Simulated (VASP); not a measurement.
Wanted: the native input for a VASP 6.6.1 run.

```yaml
Task: single point
Functional: PBEsol
Potentials_or_basis: VASP PAW PBE potentials, release 64 (S, W_sv)
Cutoff: 400 eV
k_mesh: 12 × 12 × 1
Occupations: gaussian, width 0.02 eV
Spin: no spin polarisation
Dipole_correction: yes
Further_INCAR_settings: ALGO = Normal; EDIFF = 1e-06; NBANDS = 20; NELMDL = -8
```

The structure of WS2 lies in POSCAR:

```
WS2
1.0
    3.2180000000      0.0000000000      0.0000000000
   -1.6090000000      2.7868697494      0.0000000000
    0.0000000000      0.0000000000     29.9999999966
S W
2 1
Direct
    0.6666666667      0.3333333333      0.3002943661
    0.6666666667      0.3333333333      0.4030389673
    0.3333333333      0.6666666667      0.3516666667
```

One way to write it, as run:

INCAR

```
PREC = Accurate
ENCUT = 400
EDIFF = 1E-6
ISMEAR = 0
SIGMA = 0.02
LREAL = False
LASPH = True
NELM = 120
ALGO = Normal
ISIF = 2
LWAVE = False
LCHARG = True
LDIPOL = True
IDIPOL = 3
DIPOL = 0.5 0.5 0.352
GGA = PS
LELF = True
LVHAR = True
LVACPOTAV = True
NBANDS = 20
GGA_COMPAT = False
NELMDL = -8
```

KPOINTS

```
Automatic mesh
0
Gamma
  12 12 1
```

Potentials or basis: VASP PAW PBE potentials, release 64 (S, W_sv).

The run is started by

```bash
$ cat potpaw_PBE.64/S/POTCAR potpaw_PBE.64/W_sv/POTCAR > POTCAR
$ mpirun -np 1 vasp_std > vasp.out
```

It gave:

```
Largest force          : 0.022 eV/Å
Band gap on the k mesh : 1.46 eV (least direct gap 1.63 eV)
```

Caveat: the PAW data sets were made with another functional, which shifts forces and pressure a little; spin-orbit coupling is left out, which moves the levels of the heavy elements.

It took 3 min on 1 thread of Intel Xeon 8481C, with other jobs on the host, peak memory 0.34 GiB.
